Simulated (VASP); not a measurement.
Write the native input for VASP 6.6.1 that does the following.

```
Task                   : single point
Functional             : PBEsol
Potentials or basis    : VASP PAW PBE potentials, release 64 (Ga_d, As)
Cutoff                 : 520 eV
k mesh                 : 8 × 8 × 8
Occupations            : fermi-dirac, width 0.01 eV
Spin                   : non-collinear spin, zero start, spin-orbit coupling
Starting moments       : [[0.0, 0.0, 0.0], [0.0, 0.0, 0.0]] μB
Dipole correction      : no
Further INCAR settings : ALGO = Normal; EDIFF = 1e-06; NBANDS = 30
```

The structure of GaAs lies in POSCAR:

```
GaAs
1.0
   -0.0141452617      2.8219797018      2.8219797018
    2.8219797018     -0.0141452617      2.8219797018
    2.8219797018      2.8219797018     -0.0141452617
Ga As
1 1
Direct
    0.0003506978      0.0003506978      0.0003506978
    0.7496493022      0.7496493022      0.7496493022
```

This cell differs from its parent crystal: equal xy, yz and zx engineering shears of -0.5 %.

These files were run (other wordings do the same):

INCAR

```
SYSTEM = GaAs
PREC = Accurate
ENCUT = 520
EDIFF = 1E-6
ISMEAR = -1
SIGMA = 0.01
LREAL = .FALSE.
LASPH = .TRUE.
NELM = 150
ALGO = Normal
ISIF = 2
LWAVE = .FALSE.
LCHARG = .FALSE.
MAGMOM = 0 0 0 0 0 0
LORBIT = 11
LSORBIT = .TRUE.
GGA_COMPAT = .FALSE.
LORBMOM = .TRUE.
GGA = PS
NBANDS = 30
```

KPOINTS

```
Automatic mesh
0
G
  8 8 8
  0 0 0
```

Potentials or basis: VASP PAW PBE potentials, release 64 (Ga_d, As).

Launch:

```bash
$ cat potpaw_PBE.64/Ga_d/POTCAR potpaw_PBE.64/As/POTCAR > POTCAR
$ mpirun -np 1 vasp_ncl > vasp.out
```

It gave:

The pressure is 0.2 GPa and the net moment is 0.00 μB per cell. The valence electrons inside the program's atomic spheres are Ga 11.68; As 2.83.

Caveat: the cell differs from its parent crystal (equal xy, yz and zx engineering shears of -0.5 %); the PAW data sets were made with another functional, which shifts forces and pressure a little.

Run time: 11 min on 1 thread of Intel Xeon 8259CL, with other jobs on the host, peak memory 0.44 GiB.
